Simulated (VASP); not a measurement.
# Ge (Cmcm) in VASP: notebook, part 2 of 2

VASP 6.6.1. Earlier steps stand in the parts before.

**3. Single point, r2SCAN (strain +0.0200 x Voigt [1, 1, 0, 0, 0, 0])**

POSCAR

```
Ge
1.0
    1.5178139835     -2.6465834022      0.0000000000
    1.5178139835      2.6465834022      0.0000000000
    0.0000000000      0.0000000000      4.7275957900
Ge
2
Direct
    0.6665533700      0.3334466300      0.2500000000
    0.3334466300      0.6665533700      0.7500000000
```

INCAR.step1

```
PREC     = Accurate       # precision mode
ENCUT    = 520            # plane-wave cutoff, eV
ISMEAR   = 0              # smearing method
SIGMA    = 0.15           # smearing width, eV
LREAL    = F              # projectors in reciprocal space
LASPH    = T              # aspherical terms in the spheres
NELM     = 100            # most SCF steps
NBANDS   = 21             # bands
GGA      = PE             # functional
ALGO     = Normal         # electronic algorithm
EDIFF    = 1E-4           # SCF threshold, eV
LWAVE    = T              # write WAVECAR
LCHARG   = F              # write CHGCAR
```

INCAR.step2

```
PREC     = Accurate       # precision mode
ENCUT    = 520            # plane-wave cutoff, eV
EDIFF    = 1E-7           # SCF threshold, eV
ISMEAR   = 0              # smearing method
SIGMA    = 0.15           # smearing width, eV
LREAL    = F              # projectors in reciprocal space
LASPH    = T              # aspherical terms in the spheres
NELM     = 100            # most SCF steps
ALGO     = Normal         # electronic algorithm
ISIF     = 2              # what is computed and relaxed
LWAVE    = F              # write WAVECAR
LCHARG   = T              # write CHGCAR
METAGGA  = R2SCAN         # meta-GGA
LMIXTAU  = T            
LELF     = T              # ELF
LVHAR    = T            
NBANDS   = 21             # bands
ISTART   = 1
```

KPOINTS

```
regular mesh
0
Gamma
  18 18 10
```

Potentials or basis: VASP PAW PBE potentials, release 64 (Ge_d).

Started as:

```sh
$ cat potpaw_PBE.64/Ge_d/POTCAR > POTCAR
$ cp INCAR.step1 INCAR
$ mpirun -np 1 vasp_std > vasp.out
$ cp INCAR.step2 INCAR
$ mpirun -np 1 vasp_std > vasp.out
```

OUTCAR:

```text
PREC = Accurate
   ENCUT = 520
   EDIFF = 1E-7
   ISMEAR = 0
   LREAL = F
   LASPH = T
   NELM = 100
   ISIF = 2
   METAGGA = R2SCAN
   ISTART = 1

 ion  position               nearest neighbor table
   1  0.667  0.333  0.250-
   2  0.333  0.667  0.750-

  LATTYP: Found a base centered orthorhombic cell.
 ALAT       =     3.0356279670
 B/A-ratio  =     1.7436809984
 C/A-ratio  =     1.5573699549

  Lattice vectors:

 A1 = (   1.5178139835,  -2.6465834022,   0.0000000000)
 A2 = (   1.5178139835,   2.6465834022,   0.0000000000)
 A3 = (   0.0000000000,   0.0000000000,   4.7275957900)

Analysis of symmetry for initial positions (statically):
=====================================================================
 Subroutine PRICEL returns:
 Original cell was already a primitive cell.

 Routine SETGRP: Setting up the symmetry group for a
 base centered orthorhombic supercell.

 Subroutine GETGRP returns: Found  8 space group operations
 (whereof  4 operations were pure point group operations)
 out of a pool of  8 trial point group operations.

The static configuration has the point symmetry C_2h.
 The point group associated with its full space group is D_2h.

Analysis of symmetry for dynamics (positions and initial velocities):
=====================================================================
 Subroutine PRICEL returns:
 Original cell was already a primitive cell.

 Routine SETGRP: Setting up the symmetry group for a
 base centered orthorhombic supercell.

 Subroutine GETGRP returns: Found  8 space group operations
 (whereof  4 operations were pure point group operations)
 out of a pool of  8 trial point group operations.

The dynamic configuration has the point symmetry C_2h.
 The point group associated with its full space group is D_2h.

 Subroutine INISYM returns: Found  8 space group operations
 (whereof  4 operations are pure point group operations),
 and found     1 'primitive' translations

----------------------------------------------------------------------------------------

                                     Primitive cell

  volume of cell :      37.9817

  direct lattice vectors                    reciprocal lattice vectors
     1.517813983 -2.646583402  0.000000000     0.329421132 -0.188922820  0.000000000
     1.517813983  2.646583402  0.000000000     0.329421132  0.188922820  0.000000000
     0.000000000  0.000000000  4.727595790     0.000000000  0.000000000  0.211524006

  length of vectors
     3.050928218  3.050928218  4.727595790     0.379750068  0.379750068  0.211524006

  position of ions in fractional coordinates (direct lattice)
     0.666553370  0.333446630  0.250000000
     0.333446630  0.666553370  0.750000000

  ion indices of the primitive-cell ions
   primitive index   ion index
                 1           1
                 2           2

----------------------------------------------------------------------------------------

 KPOINTS: regular mesh

Automatic generation of k-mesh.
 Grid dimensions read from file:
 generate k-points for:   18   18   10

 Generating k-lattice:

  Cartesian coordinates                     Fractional coordinates (reciprocal lattice)
     0.018301174 -0.010495712  0.000000000     0.055555556 -0.000000000  0.000000000
     0.018301174  0.010495712  0.000000000    -0.000000000  0.055555556  0.000000000
     0.000000000  0.000000000  0.021152401     0.000000000  0.000000000  0.100000000

  Length of vectors
     0.021097226  0.021097226  0.021152401

  Shift w.r.t. Gamma in fractional coordinates (k-lattice)
     0.000000000  0.000000000  0.000000000

 Subroutine IBZKPT returns following result:
 ===========================================

 Found    546 irreducible k-points:

 Following reciprocal coordinates:
            Coordinates               Weight
  0.000000  0.000000  0.000000      1.000000
  0.055556  0.000000  0.000000      4.000000
  0.111111  0.000000  0.000000      4.000000
  0.166667  0.000000  0.000000      4.000000
  0.222222  0.000000  0.000000      4.000000
  0.277778  0.000000  0.000000      4.000000
[... 16 lines left out ...]
 -0.277778  0.055556  0.000000      4.000000
 -0.222222  0.055556  0.000000      4.000000
 [... further k-points ...]
   k-points           NKPTS =    546   k-points in BZ     NKDIM =    546   number of bands    NBANDS=     21
   number of dos      NEDOS =    301   number of ions     NIONS =      2
   total plane-waves  NPLWV =  20736
   dimension x,y,z NGX =    24 NGY =   24 NGZ =   36
   dimension x,y,z NGXF=    48 NGYF=   48 NGZF=   72
   ions per type =               2
   NGX,Y,Z   is equivalent  to a cutoff of  13.08, 13.08, 12.66 a.u.
   NGXF,Y,Z  is equivalent  to a cutoff of  26.16, 26.16, 25.32 a.u.
 SYSTEM =  unknown system
   PREC   = accura    normal or accurate (medium, high low for compatibility)
   ISTART =      1    job   : 0-new  1-cont  2-samecut
   ICHARG =      0    charge: 1-file 2-atom 10-const
   ISPIN  =      1    spin polarized calculation?
   LNONCOLLINEAR =      F non collinear calculations
   LSORBIT =      F    spin-orbit coupling
   LASPH  =      T    aspherical Exc in radial PAW
   ENCUT  =  520.0 eV  38.22 Ry    6.18 a.u.   5.67  5.67  8.79*2*pi/ulx,y,z
   NELM   =    100;   NELMIN=  2; NELMDL=  0     # of ELM steps
   EDIFF  = 0.1E-06   stopping-criterion for ELM
   LREAL  =      F    real-space projection
   EDIFFG = 0.1E-05   stopping-criterion for IOM
   NSW    =      0    number of steps for IOM
   IBRION =     -1    ionic relax: 0-MD 1-quasi-New 2-CG
   NFREE  =      0    steps in history (QN), initial steepest desc. (CG)
   ISIF   =      2    stress and relaxation
   ISYM   =      2    0-nonsym 1-usesym 2-fastsym
   POTIM  = 0.5000    time-step for ionic-motion
   TEBEG  =    0.0;   TEEND  =   0.0 temperature during run
   PSTRESS=    0.0 pullay stress
   NELECT =      28.0000    total number of electrons
   NUPDOWN=      -1.0000    fix difference up-down
   EMIN   =  10.00;   EMAX   =-10.00  energy-range for DOS
   EFERMI =   0.00;   METHOD = LEGACY
   ISMEAR =     0;   SIGMA  =   0.15  broadening in eV -4-tet -1-fermi 0-gaus
   EFERMI_NEDOS =   21; number of points for ismear=-14 and -15
   IALGO  =     38    algorithm
   IMIX   =      4    mixing-type and parameters
     AMIX     =   0.40;   BMIX     =  1.00
     AMIX_MAG =   1.60;   BMIX_MAG =  1.00
  volume/ion in A,a.u.               =      18.99       128.16
  Fermi-wavevector in a.u.,A,eV,Ry     =   1.478890  2.794698 29.757535  2.187117
  Thomas-Fermi vector in A             =   2.593116
   LORBIT       =      0    0 simple, 1 ext, 2 COOP (PROOUT), +10 PAW based schemes
   METAGGA = R2SCAN    functional components
   LHFCALC =     F    Hartree Fock is set to
   AEXX    =    0.0000 exact exchange contribution
   IVDW    =     0    specifies the selected vdW correction
   LEPSILON=     F    determine dielectric tensor
   LRPA    =     F    only Hartree local field effects (RPA)
 non-spin polarized calculation
 Gauss-broadening in eV      SIGMA  =   0.15
  energy-cutoff  :      520.00
  volume of cell :       37.98
 maximum number of plane-waves:      1043
   NGX = 11   NGY = 11   NGZ = 17

 number of electron      28.0000016 magnetization

 Free energy of the ion-electron system (eV)
  ---------------------------------------------------
  ext. energy  EPLUGINS =         0.00000000
  ---------------------------------------------------
  free energy    TOTEN  =       -26.59225253 eV

  energy without entropy =      -26.58323758  energy(sigma->0) =      -26.58774505

 E-fermi :   6.6230     XC(G=0): -12.4312

 val. band max:        6.6225629122   @ k =  -0.4444   0.2778   0.2000
 cond. band min:       6.6239326053   @ k =   0.2778   0.2222   0.2000
 fundamental gap:      0.0013696931
 Fermi energy:         6.6229856663

 k-point     1 :       0.0000    0.0000    0.0000
  band No.  band energies     occupation
      1     -18.8856      2.00000
      2     -18.8777      2.00000
      3     -18.8743      2.00000
      4     -18.8689      2.00000
      5     -18.8684      2.00000
      6     -18.8656      2.00000
[... 13 lines left out ...]
     20      19.9311      0.00000
     21      20.9861      0.00000
[... 529 lines left out ...]
 k-point    24 :      -0.2222    0.0556    0.0000
  band No.  band energies     occupation
      1     -18.9007      2.00000
      2     -18.8798      2.00000
      3     -18.8737      2.00000
      4     -18.8707      2.00000
      5     -18.8562      2.00000
      6     -18.8457      2.00000
[... 13 lines left out ...]
     20      19.6197      0.00000
     21      20.3791      0.00000

 [... further k-points ...]

------------------------ aborting loop because EDIFF is reached ----------------------------------------

  FORCE on cell =-STRESS in cart. coord.  units (eV):
  Direction    XX          YY          ZZ          XY          YZ          ZX
  --------------------------------------------------------------------------------------
  -------------------------------------------------------------------------------------
  Total       -0.2939719     -0.3347986     -0.0588733      0.0000000      0.0000000      0.0000000
  in kB      -12.4005762    -14.1227640     -2.4834458      0.0000000      0.0000000      0.0000000
  external PRESSURE =      -9.6689286 kB  Pullay stress =       0.0000000 kB

 VOLUME and BASIS-vectors are now :
 -----------------------------------------------------------------------------
  energy-cutoff  :      520.00
  volume of cell :       37.98
      direct lattice vectors                 reciprocal lattice vectors
     1.517813983 -2.646583402  0.000000000     0.329421132 -0.188922820  0.000000000
     1.517813983  2.646583402  0.000000000     0.329421132  0.188922820  0.000000000
     0.000000000  0.000000000  4.727595790     0.000000000  0.000000000  0.211524006

 POSITION                                       TOTAL-FORCE (eV/Angst)
 -----------------------------------------------------------------------------------
      1.51781     -0.88159      1.18190         0.000000      0.002322      0.000000
      1.51781      0.88159      3.54570         0.000000     -0.002322      0.000000
 -----------------------------------------------------------------------------------
    total drift:                                0.000000     -0.000000      0.000000

  FREE ENERGIE OF THE ION-ELECTRON SYSTEM (eV)
  ---------------------------------------------------
  free  energy   TOTEN  =       -26.5922525281 eV

  energy  without entropy=      -26.5832375756  energy(sigma->0) =      -26.58774505
```

Run time: 35 min. Hardware: 1 thread of AMD EPYC (Zen 3), shared host; peak memory 0.4 GiB.

What came out:

| Quantity | Value |
| --- | --- |
| Free energy | -26.5923 eV |
| Pressure | -1.0 GPa |
| Band gap on the k mesh | zero (bands 14 and 15 overlap by 9.59 eV) |

Forces on the atoms (eV/Å):
```
Ge   0.000  0.002  0.000
Ge   0.000 -0.002  0.000
```

Stress tensor (GPa, compression positive):
```
-1.24  0.00  0.00
 0.00 -1.41  0.00
 0.00  0.00 -0.25
```

Caveat: the cell differs from its parent crystal (strain +0.0200 x Voigt [1, 1, 0, 0, 0, 0]); the PAW data sets were made with another functional, which shifts forces and pressure a little.
